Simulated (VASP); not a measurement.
# P (P6_3/mmc) in VASP: notebook

P is run at these levels: PBE; tasks: relaxation of shape and atoms at fixed volume, relaxation of cell and atoms.

All numbers are computed with VASP 6.6.1; they aren't measurements. Logs are shortened: lines on timing, memory, paths and dates and some standing lists are left out, and cuts for length are marked.

### Step 1. The cell of the first run

It takes space group P6_3/mmc (No. 194, hexagonal). Conventional cell: a = 2.490 Å, b = 2.490 Å, c = 4.218 Å, α = 90.00°, β = 90.00°, γ = 120.00°. Within 3.3 Å of P (site symmetry -6m2) lie 12 P at 2.49 to 2.55 Å.

This isn't the form of P at room conditions, which is orthorhombic.

### Step 2. Relaxation of shape and atoms at fixed volume, PBE

The input, INCAR:

```
SYSTEM = P
PREC = Accurate
ENCUT = 600
EDIFF = 1E-6
ISMEAR = -1
SIGMA = 0.05
LREAL = .False.
LASPH = .True.
NELM = 80
ALGO = Normal
ISIF = 4
LWAVE = .False.
LCHARG = .False.
GGA = PE
IBRION = 2
NSW = 50
EDIFFG = -0.005
```

The input, KPOINTS:

```
regular mesh
0
Gamma
  17 17 10
  0 0 0
```

The input, POSCAR:

```
P
1.0
    2.4904669039      0.0000000000      0.0000000000
   -1.2452334519      2.1568076061      0.0000000000
    0.0000000000      0.0000000000      4.2175464592
P
2
Direct
    0.3333333333      0.6666666667      0.2500000000
    0.6666666667      0.3333333333      0.7500000000
```

Potentials or basis: VASP PAW PBE potentials, release 64 (P).

Command:

```bash
$ cat potpaw_PBE.64/P/POTCAR > POTCAR
$ mpirun -np 1 vasp_std > vasp.out
```

OUTCAR:

```text
SYSTEM = P
   PREC = Accurate
   ENCUT = 600
   EDIFF = 1E-6
   ISMEAR = -1
   LREAL = .False.
   LASPH = .True.
   NELM = 80
   ISIF = 4
   GGA = PE
   IBRION = 2
   NSW = 50
   EDIFFG = -0.005

 ion  position               nearest neighbor table
   1  0.333  0.667  0.250-   2 2.55   2 2.55   2 2.55   2 2.55   2 2.55   2 2.55
   2  0.667  0.333  0.750-   1 2.55   1 2.55   1 2.55   1 2.55   1 2.55   1 2.55

  LATTYP: Found a hexagonal cell.
 ALAT       =     2.4904669039
 C/A-ratio  =     1.6934762123

  Lattice vectors:

 A1 = (   2.4904669039,   0.0000000000,   0.0000000000)
 A2 = (  -1.2452334519,   2.1568076061,   0.0000000000)
 A3 = (   0.0000000000,   0.0000000000,   4.2175464592)

Analysis of symmetry for initial positions (statically):
=====================================================================
 Subroutine PRICEL returns:
 Original cell was already a primitive cell.

 Routine SETGRP: Setting up the symmetry group for a
 hexagonal supercell.

 Subroutine GETGRP returns: Found 24 space group operations
 (whereof 12 operations were pure point group operations)
 out of a pool of 24 trial point group operations.

The static configuration has the point symmetry D_3d.
 The point group associated with its full space group is D_6h.

Analysis of symmetry for dynamics (positions and initial velocities):
=====================================================================
 Subroutine PRICEL returns:
 Original cell was already a primitive cell.

 Routine SETGRP: Setting up the symmetry group for a
 hexagonal supercell.

 Subroutine GETGRP returns: Found 24 space group operations
 (whereof 12 operations were pure point group operations)
 out of a pool of 24 trial point group operations.

The dynamic configuration has the point symmetry D_3d.
 The point group associated with its full space group is D_6h.

 Subroutine INISYM returns: Found 24 space group operations
 (whereof 12 operations are pure point group operations),
 and found     1 'primitive' translations

----------------------------------------------------------------------------------------

                                     Primitive cell

  volume of cell :      22.6544

  direct lattice vectors                    reciprocal lattice vectors
     2.490466904  0.000000000  0.000000000     0.401531134  0.231824108  0.000000000
    -1.245233452  2.156807606  0.000000000     0.000000000  0.463648217  0.000000000
     0.000000000  0.000000000  4.217546459     0.000000000  0.000000000  0.237104679

  length of vectors
     2.490466904  2.490466904  4.217546459     0.463648217  0.463648217  0.237104679

  position of ions in fractional coordinates (direct lattice)
     0.333333333  0.666666667  0.250000000
     0.666666667  0.333333333  0.750000000

  ion indices of the primitive-cell ions
   primitive index   ion index
                 1           1
                 2           2

----------------------------------------------------------------------------------------

 KPOINTS: regular mesh

Automatic generation of k-mesh.
 Grid dimensions read from file:
 generate k-points for:   17   17   10

 Generating k-lattice:

  Cartesian coordinates                     Fractional coordinates (reciprocal lattice)
     0.023619478  0.013636712  0.000000000     0.058823529 -0.000000000  0.000000000
     0.000000000  0.027273425  0.000000000     0.000000000  0.058823529  0.000000000
     0.000000000  0.000000000  0.023710468     0.000000000  0.000000000  0.100000000

  Length of vectors
     0.027273425  0.027273425  0.023710468

  Shift w.r.t. Gamma in fractional coordinates (k-lattice)
     0.000000000  0.000000000  0.000000000

 Subroutine IBZKPT returns following result:
 ===========================================

 Found    198 irreducible k-points:

 Following reciprocal coordinates:
            Coordinates               Weight
  0.000000  0.000000  0.000000      1.000000
  0.058824 -0.000000  0.000000      6.000000
  0.117647 -0.000000  0.000000      6.000000
  0.176471  0.000000  0.000000      6.000000
  0.235294 -0.000000  0.000000      6.000000
  0.294118  0.000000  0.000000      6.000000
[... 16 lines left out ...]
  0.411765  0.117647  0.000000     12.000000
  0.176471  0.176471  0.000000      6.000000
 [... further k-points ...]
   k-points           NKPTS =    198   k-points in BZ     NKDIM =    198   number of bands    NBANDS=      9
   number of dos      NEDOS =    301   number of ions     NIONS =      2
   total plane-waves  NPLWV =  14400
   dimension x,y,z NGX =    20 NGY =   20 NGZ =   36
   dimension x,y,z NGXF=    40 NGYF=   40 NGZF=   72
   ions per type =               2
   NGX,Y,Z   is equivalent  to a cutoff of  13.35, 13.35, 14.19 a.u.
   NGXF,Y,Z  is equivalent  to a cutoff of  26.70, 26.70, 28.38 a.u.
 SYSTEM =  P
   PREC   = accura    normal or accurate (medium, high low for compatibility)
   ISTART =      0    job   : 0-new  1-cont  2-samecut
   ICHARG =      2    charge: 1-file 2-atom 10-const
   ISPIN  =      1    spin polarized calculation?
   LNONCOLLINEAR =      F non collinear calculations
   LSORBIT =      F    spin-orbit coupling
   LASPH  =      T    aspherical Exc in radial PAW
   ENCUT  =  600.0 eV  44.10 Ry    6.64 a.u.   4.97  4.97  8.42*2*pi/ulx,y,z
   NELM   =     80;   NELMIN=  2; NELMDL= -5     # of ELM steps
   EDIFF  = 0.1E-05   stopping-criterion for ELM
   LREAL  =      F    real-space projection
   EDIFFG = -.5E-02   stopping-criterion for IOM
   NSW    =     50    number of steps for IOM
   IBRION =      2    ionic relax: 0-MD 1-quasi-New 2-CG
   NFREE  =      1    steps in history (QN), initial steepest desc. (CG)
   ISIF   =      4    stress and relaxation
   ISYM   =      2    0-nonsym 1-usesym 2-fastsym
   POTIM  = 0.5000    time-step for ionic-motion
   TEBEG  =    0.0;   TEEND  =   0.0 temperature during run
   PSTRESS=    0.0 pullay stress
   NELECT =      10.0000    total number of electrons
   NUPDOWN=      -1.0000    fix difference up-down
   EMIN   =  10.00;   EMAX   =-10.00  energy-range for DOS
   EFERMI =   0.00;   METHOD = LEGACY
   ISMEAR =    -1;   SIGMA  =   0.05  broadening in eV -4-tet -1-fermi 0-gaus
   EFERMI_NEDOS =   21; number of points for ismear=-14 and -15
   IALGO  =     38    algorithm
   IMIX   =      4    mixing-type and parameters
     AMIX     =   0.40;   BMIX     =  1.00
     AMIX_MAG =   1.60;   BMIX_MAG =  1.00
  volume/ion in A,a.u.               =      11.33        76.44
  Fermi-wavevector in a.u.,A,eV,Ry     =   1.246496  2.355535 21.140076  1.553752
  Thomas-Fermi vector in A             =   2.380671
   LORBIT       =      0    0 simple, 1 ext, 2 COOP (PROOUT), +10 PAW based schemes
   GGA     = PE    functional components
   LHFCALC =     F    Hartree Fock is set to
   AEXX    =    0.0000 exact exchange contribution
   IVDW    =     0    specifies the selected vdW correction
   LEPSILON=     F    determine dielectric tensor
   LRPA    =     F    only Hartree local field effects (RPA)
 conjugate gradient relaxation of ions
 non-spin polarized calculation
  energy-cutoff  :      600.00
  volume of cell :       22.65
 maximum number of plane-waves:       775
 NGX is ok and might be reduce to    20

--------------------------------------- Ionic step        1  -------------------------------------------

 number of electron      10.0000000 magnetization

 number of electron       9.9999999 magnetization

 Free energy of the ion-electron system (eV)
  ---------------------------------------------------
  ext. energy  EPLUGINS =         0.00000000
  ---------------------------------------------------
  free energy    TOTEN  =        -8.54674478 eV

  energy without entropy =       -8.54184827  energy(sigma->0) =       -8.54429652

------------------------ aborting loop because EDIFF is reached ----------------------------------------

  FORCE on cell =-STRESS in cart. coord.  units (eV):
  Direction    XX          YY          ZZ          XY          YZ          ZX
  --------------------------------------------------------------------------------------
  -------------------------------------------------------------------------------------
  Total        5.3546484      5.3546484      4.4553523      0.0000000     -0.0000000      0.0000000
  in kB      378.6949226    378.6949227    315.0943190      0.0000000     -0.0000000      0.0000000
  external PRESSURE =     357.4947214 kB  Pullay stress =       0.0000000 kB

 VOLUME and BASIS-vectors are now :
 -----------------------------------------------------------------------------
  energy-cutoff  :      600.00
  volume of cell :       22.65
      direct lattice vectors                 reciprocal lattice vectors
     2.490466904  0.000000000  0.000000000     0.401531134  0.231824108  0.000000000
    -1.245233452  2.156807606  0.000000000     0.000000000  0.463648217  0.000000000
     0.000000000  0.000000000  4.217546459     0.000000000  0.000000000  0.237104679
[... 73 lines left out ...]
 POSITION                                       TOTAL-FORCE (eV/Angst)
 -----------------------------------------------------------------------------------
     -0.00000      1.44531      1.04357         0.000000     -0.000000      0.000000
      1.25167      0.72265      3.13070        -0.000000      0.000000      0.000000
 -----------------------------------------------------------------------------------
    total drift:                               -0.000000      0.000000     -0.000000

  FREE ENERGIE OF THE ION-ELECTRON SYSTEM (eV)
  ---------------------------------------------------
  free  energy   TOTEN  =        -8.5513547089 eV

  energy  without entropy=       -8.5468175890  energy(sigma->0) =       -8.54908615

--------------------------------------- Ionic step        4  -------------------------------------------

 number of electron      10.0000000 magnetization

 Free energy of the ion-electron system (eV)
  ---------------------------------------------------
  ext. energy  EPLUGINS =         0.00000000
  ---------------------------------------------------
  free energy    TOTEN  =        -8.55136569 eV

  energy without entropy =       -8.54690705  energy(sigma->0) =       -8.54913637

 E-fermi :  13.7997     XC(G=0): -12.6074

 val. band max:       13.7644181519   @ k =   0.1765   0.1176   0.1000
 cond. band min:      13.8043073935   @ k =   0.3529   0.1176   0.0000
 fundamental gap:      0.0398892415
 Fermi energy:        13.7997259037

 k-point     1 :       0.0000    0.0000    0.0000
  band No.  band energies     occupation
      1      -5.4871      2.00000
      2       1.8292      2.00000
      3       3.3937      2.00000
      4      20.4524      0.00000
      5      20.4524      0.00000
      6      22.4457      0.00000
      7      22.4457      0.00000
      8      22.7418      0.00000
      9      24.8686      0.00000

 k-point     2 :       0.0588   -0.0000    0.0000
  band No.  band energies     occupation
      1      -5.3820      2.00000
      2       1.9324      2.00000
      3       3.4932      2.00000
      4      19.1461      0.00000
      5      19.8091      0.00000
      6      22.1014      0.00000
      7      22.6659      0.00000
      8      22.9174      0.00000
      9      25.2934      0.00000
[... 253 lines left out ...]
 k-point    24 :       0.1765    0.1765    0.0000
  band No.  band energies     occupation
      1      -2.6683      2.00000
      2       4.5876      2.00000
      3       6.0573      2.00000
      4      10.6018      2.00000
      5      11.6192      2.00000
      6      17.4282      0.00000
      7      17.5702      0.00000
      8      18.0997      0.00000
      9      21.8105      0.00000

 [... further k-points ...]

------------------------ aborting loop because EDIFF is reached ----------------------------------------

  FORCE on cell =-STRESS in cart. coord.  units (eV):
  Direction    XX          YY          ZZ          XY          YZ          ZX
  --------------------------------------------------------------------------------------
  -------------------------------------------------------------------------------------
  Total        5.0447940      5.0447940      5.0495423      0.0000000     -0.0000000      0.0000000
  in kB      356.7812040    356.7812040    357.1170155      0.0000000     -0.0000000      0.0000000
  external PRESSURE =     356.8931412 kB  Pullay stress =       0.0000000 kB

 VOLUME and BASIS-vectors are now :
 -----------------------------------------------------------------------------
  energy-cutoff  :      600.00
  volume of cell :       22.65
      direct lattice vectors                 reciprocal lattice vectors
     2.502773336  0.000000000  0.000000000     0.399556758  0.230684202  0.000000000
    -1.251386668  2.167465289 -0.000000000    -0.000000000  0.461368403  0.000000000
    -0.000000000 -0.000000000  4.176172083    -0.000000000  0.000000000  0.239453734

 POSITION                                       TOTAL-FORCE (eV/Angst)
 -----------------------------------------------------------------------------------
     -0.00000      1.44498      1.04404         0.000000     -0.000000      0.000000
      1.25139      0.72249      3.13213        -0.000000      0.000000      0.000000
 -----------------------------------------------------------------------------------
    total drift:                               -0.000000      0.000000     -0.000000

  FREE ENERGIE OF THE ION-ELECTRON SYSTEM (eV)
  ---------------------------------------------------
  free  energy   TOTEN  =        -8.5513656922 eV

  energy  without entropy=       -8.5469070472  energy(sigma->0) =       -8.54913637

 reached required accuracy - stopping structural energy minimisation
```

Wall time 58 s (1 thread of Intel Xeon Platinum 8259CL at 2.50GHz (Skylake/Cascade Lake), shared host); peak memory 0.17 GiB.

Results:

* Free energy: -8.5514 eV
* Energy gained by relaxing: 2.3 meV/atom
* Ionic steps: 4
* Pressure after relaxing: 35.7 GPa
* Band gap on the k mesh: zero (bands 5 and 6 overlap by 13.89 eV)

The path:
```csv
step,energy change (eV),largest force (eV/Å),pressure (GPa),volume (Å³)
1,0.0000,0.0000,35.75,22.65
2,-0.0038,0.0000,35.71,22.65
3,-0.0046,0.0000,35.69,22.65
4,-0.0046,0.0000,35.69,22.65
```

Final structure:
```
P
1.0
     2.50277    0.00000    0.00000
    -1.25139    2.16747    0.00000
     0.00000    0.00000    4.17617
P
2
Direct
  0.33333 0.66667 0.25000
  0.66667 0.33333 0.75000
```

Levels at points of the mesh, in eV from the Fermi level:
```
           k point  band 1  band 2  band 3  band 4  band 5  band 6  band 7  band 8  band 9
(0.00, 0.00, 0.00)  -19.29  -11.97  -10.41    6.65    6.65    8.65    8.65    8.94   11.07
(0.00, 0.00, 0.50)  -17.26  -17.26   -1.52   -1.52    8.01    8.01    8.01    8.01   11.72
```

(Continued in part 2 of 3.)

The gap in the log of VASP goes by the Fermi energy; the results here count the filled bands.